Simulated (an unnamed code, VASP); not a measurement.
## SrO: VASP beside the unnamed code

```
CELL_PARAMETERS angstrom
0.00000 2.50702 2.50702
2.50702 0.00000 2.50702
2.50702 2.50702 0.00000
ATOMIC_POSITIONS crystal
Sr 0.00000 0.00000 0.00000
O 0.50000 0.50000 0.50000
```

Change from the starting cell: strained cell.

Alike in both runs: functional LDA; k mesh 8 × 8 × 8; occupations gaussian, width 0.02 eV; no spin polarisation.

The unnamed code relaxed the structure, and its values are those at the end. VASP's run is a single point on that final structure, the one shown.

```csv
,VASP,unnamed code
version,VASP 6.6.1,unnamed code
potentials or method,"VASP PAW LDA potentials, release 64 (Sr_sv, O), cutoff 600 eV","scalar-relativistic, plane waves, PAW"
valence electrons in the cell,16,16
```

```tsv
	VASP	unnamed code	unnamed code less VASP
gap on the k mesh at the Fermi level (eV)	3.03	3.10	+0.067
least direct gap on the mesh (eV)	3.05	3.11	+0.057
pressure (GPa)	4.2	3.4	-0.83
```

LDA's correlation is that of Perdew and Zunger in VASP and of Perdew and Wang (1992) in the unnamed code. The unnamed code's warnings: stress scf threshold loose.

Cost of the runs:

|  | VASP | unnamed code |
| --- | --- | --- |
| wall time | not given | 0.6 s |
| run on | 1 core | 4 threads |
| processor | Intel Xeon 6975P-C | Intel Xeon 6975P-C (Granite Rapids) |
| launch command | `mpirun -np 1 vasp_std > vasp.out` | `dft run input.yaml --threads 4 --pin off --max-ram 10240MiB --backend cpu --events-out ev --progress --plain --runs-dir out` |

Each time is that of a single run on a shared host, so it is rough. The unnamed code's time covers its whole relaxation. The unnamed code was a development build. These times show the scale of the cost.
